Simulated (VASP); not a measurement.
Si3Ge:

```xyz
4
Lattice="3.8881 0.0000 0.0000 0.0000 3.8881 0.0000 0.0000 0.0000 5.4837" Properties=species:S:1:pos:R:3 pbc="T T T"
Si    1.9440    0.0000    4.1395
Si    1.9440    1.9440    0.0000
Si    0.0000    1.9440    1.3442
Ge    0.0000    0.0000    2.7418
```

Base run:

| Property | Result |
| --- | --- |
| Program | VASP 6.6.1 |
| Functional | PBE |
| Potentials or basis | VASP PAW PBE potentials, release 64 (Si, Ge_d) |
| Cutoff | 500 eV |
| k mesh | 4 × 4 × 4 |
| Occupations | gaussian, width 0.01 eV |
| Spin | no spin polarisation |

Its results: band gap on the k mesh 0.38 eV (least direct gap 0.63 eV); pressure 1.8 GPa; largest force 0.097 eV/Å.

Question: The run is repeated on the same cell with these changes: functional from PBE to PBEsol; k mesh from 4 × 4 × 4 to 4 × 4 × 2. What comes out?

Answer: Band gap on the k mesh 0.26 eV (least direct gap 0.51 eV); pressure -0.2 GPa; largest force 0.039 eV/Å.

Several settings changed at once.

Caveats: some runs use coarse meshes; the PAW data sets were made with another functional, which shifts forces and pressure a little (at least some runs).

A k mesh can miss the band edges.

Wall times with 4 atoms in the input: PBEsol single point, 14 s; PBE single point, 18 s. They ran on one MPI rank of Intel Xeon 8481C. Launch command: `mpirun -np 1 vasp_std > vasp.out`. This isn't a like-for-like benchmark. The hosts were shared with other jobs, which can slow a run.
